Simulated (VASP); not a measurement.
A run of VASP 6.6.1:

File INCAR:

```
PREC = Accurate ; ENCUT = 520
EDIFF = 1E-6 ; ISMEAR = 0
SIGMA = 0.025 ; LREAL = F
LASPH = T ; NELM = 150
ALGO = Fast ; ISIF = 2
LWAVE = F ; LCHARG = F
ISPIN = 2 ; MAGMOM = 3
LORBIT = 11 ; LMAXMIX = 4
GGA = PE ; NBANDS = 14
```

KPOINTS

```
Automatic mesh
0
Gamma
  13 13 13
```

Contents of POSCAR:

```
Fe
1.0
    0.0000000000      1.9417396906      1.9651051623
    1.4984397099      0.0000000000      1.9651051623
    1.4984397099      1.9417396906      0.0000000000
Fe
1
Direct
    0.0000000000      0.0000000000      0.0000000000
```

Potentials or basis: VASP PAW PBE potentials, release 64 (Fe).

Command:

```bash
$ cat potpaw_PBE.64/Fe/POTCAR > POTCAR
$ mpirun -np 1 vasp_std > vasp.out
```

Hardware: 1 thread of Intel Xeon 8259CL, with other jobs on the host.

**Question.** How long does it take, and how much memory?

**Answer.** It took 2.8 min on 1 thread of Intel Xeon 8259CL, with other jobs on the host, peak memory 0.2 GiB. Counts: scf iterations 13, k points 343.
